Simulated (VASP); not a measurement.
Input of a VASP 6.6.1 run:

File INCAR:

```
SYSTEM = ZnBr3
PREC     = Accurate       ! precision mode
ENCUT    = 500            ! plane-wave cutoff, eV
EDIFF    = 1E-6           ! SCF threshold, eV
ISMEAR   = 0              ! smearing method
SIGMA    = 0.1            ! smearing width, eV
LREAL    = .False.        ! projectors in reciprocal space
LASPH    = .True.         ! aspherical terms in the spheres
NELM     = 120            ! most SCF steps
ALGO     = Normal         ! electronic algorithm
ISIF     = 2              ! what is computed and relaxed
LWAVE    = .False.        ! write WAVECAR
LCHARG   = .True.         ! write CHGCAR
GGA      = PE             ! functional
LELF     = .True.         ! ELF
LVHAR    = .True.       
NBANDS   = 24             ! bands
GGA_COMPAT= .False.
```

Contents of KPOINTS:

```
Automatic mesh
0
Gamma
  4 4 4
  0 0 0
```

POSCAR

```
ZnBr3
1.0
    4.6523322171      0.0000000000      0.0000000000
    0.0000000000      4.6523322171      0.0000000000
    0.0000000000      0.0000000000      4.6523322171
Zn Br
1 3
Direct
    0.0000000000      0.0000000000      0.0000000000
    0.0000000000      0.5000000000      0.5000000000
    0.5000000000      0.0000000000      0.5000000000
    0.5000000000      0.5000000000      0.0000000000
```

Potentials or basis: VASP PAW PBE potentials, release 64 (Zn, Br).

Run with:

```sh
$ cat potpaw_PBE.64/Zn/POTCAR potpaw_PBE.64/Br/POTCAR > POTCAR
$ mpirun -np 1 vasp_std > vasp.out
```

Q: Estimate the band gap on the k mesh.

A: Zero (an odd number of electrons rules out a gap without spin polarisation).

Q: Predict the pressure.

A: 0.6 GPa.

Caveat: an odd number of electrons without spin polarisation forces a metal; a magnetic or distorted state may lie lower.

The PBE single point behind this (4 atoms in its input) took 28 s on one MPI rank of Intel Xeon 8481C. The host was shared with other jobs.
